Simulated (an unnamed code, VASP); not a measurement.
BaNa in VASP and in the unnamed code

```
Na Ba
1.0
     6.03202    3.48259    9.86215
    -6.03202    3.48259    9.86215
     0.00000   -6.96518    9.86215
Na Ba
12 12
Direct
  0.29680 0.29680 0.60963
  0.39037 0.70320 0.70320
  0.29678 0.29678 0.29678
  0.70320 0.39037 0.70320
  0.60963 0.29680 0.29680
  0.70320 0.70320 0.39037
  0.29680 0.60963 0.29680
  0.70322 0.70322 0.70322
  0.50000 0.50000 0.50000
  0.50000 0.00000 0.50000
  0.50000 0.50000 0.00000
  0.00000 0.50000 0.50000
  0.68409 0.06592 0.06592
  0.93408 0.31591 0.93408
  0.06596 0.68407 0.68407
  0.31593 0.93404 0.31593
  0.06592 0.06592 0.68409
  0.31591 0.93408 0.93408
  0.68407 0.68407 0.06596
  0.93404 0.31593 0.31593
  0.06592 0.68409 0.06592
  0.93408 0.93408 0.31591
  0.68407 0.06596 0.68407
  0.31593 0.31593 0.93404
```

Alike in both runs: task single point; functional PBE; k mesh 3 × 3 × 3; occupations gaussian, width 0.1 eV; no spin polarisation.

|  | VASP | unnamed code |
| --- | --- | --- |
| version | VASP 6.6.1 | unnamed code |
| potentials or method | VASP PAW PBE potentials, release 64 (Na_pv, Ba_sv) | scalar-relativistic, plane waves, PAW |
| plane-wave cutoff (eV) | 520 | 420 |
| valence electrons in the cell | 204 | 228 |

|  | VASP | unnamed code | unnamed code less VASP |
| --- | --- | --- | --- |
| gap on the k mesh at the Fermi level (eV) | none | none | - |
| pressure (GPa) | -0.2 | -0.2 | -0.02 |
| rms of the force components (eV/Å) | 0.015 | 0.015 | 0.0000 |

Atom by atom the forces differ by 0.000 eV/Å (rms over components). A gap of «none» marks a metal or a gap that the smearing closes. VASP's potentials hold 204 valence electrons a cell and the unnamed code's 228, so a difference there can come from the potentials and not from the codes.

Neither program's run includes spin-orbit coupling.

Cost of the runs:

|  | VASP | unnamed code |
| --- | --- | --- |
| wall time | not given | 28 s |
| run on | 4 cores (one MPI rank each) | 4 threads |
| processor | Intel Xeon Platinum 8259CL (Skylake/Cascade Lake) | AMD EPYC 7R43 (Zen 3) |
| launch command | `mpirun -np 4 vasp_std > vasp.out` | `dft run input.yaml --threads 4 --pin off --max-ram 10240MiB --backend cpu --events-out ev --progress --plain --runs-dir out` |

Each time is that of a single run on a shared host, so it is rough. A time includes anything else that the run computed. The unnamed code was a development build. These times show the scale of the cost.
